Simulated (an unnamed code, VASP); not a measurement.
## Ta5O in VASP and in the unnamed code

```
Ta O
1.0
     0.00000    3.83912    3.83912
     3.83912    0.00000    3.83912
     3.83912    3.83912    0.00000
Ta O
5 1
Direct
  0.75000 0.75000 0.75000
  0.37752 0.37752 0.86744
  0.37752 0.86744 0.37752
  0.86744 0.37752 0.37752
  0.37752 0.37752 0.37752
  0.00000 0.00000 0.00000
```

Change from the starting cell: species swapped into the CaAu5 type (F-43m, No. 216).

Alike in both runs: functional PBE; k mesh 4 × 4 × 4; occupations gaussian, width 0.1 eV; no spin polarisation.

The unnamed code relaxed the structure, and its values are those at the end. VASP's run is a single point on that final structure, the one shown.

```csv
,VASP,unnamed code
version,VASP 6.6.1,unnamed code
potentials or method,"VASP PAW PBE potentials, release 64 (Ta_pv, O)","scalar-relativistic, plane waves, PAW"
plane-wave cutoff (eV),520,420
valence electrons in the cell,61,71
```

```tsv
	VASP	unnamed code	unnamed code less VASP
gap on the k mesh at the Fermi level (eV)	none	none	-
pressure (GPa)	0.2	0.1	-0.07
rms of the force components (eV/Å)	0.015	0.009	-0.0061
```

A gap of «none» marks a metal or a gap that the smearing closes. VASP's potentials hold 61 valence electrons a cell and the unnamed code's 71, so a difference there can come from the potentials and not from the codes.

Spin-orbit coupling is off throughout.

Cost of the runs:

|  | VASP | unnamed code |
| --- | --- | --- |
| wall time | not given | 62 s |
| run on | 1 core | 1 thread |
| processor | Intel Xeon 6975P-C (Granite Rapids) | AMD EPYC (Zen 3) |
| launch command | `mpirun -np 1 vasp_std > vasp.out` | `dft run input.yaml --threads 1 --pin off --max-ram 2560MiB --backend cpu --events-out ev --progress --plain --runs-dir out` |

Each time is that of a single run on a host shared with other jobs, which can slow it. The unnamed code's time covers its whole relaxation, of 8 steps. The unnamed code was a development build. These times show the scale of the cost.
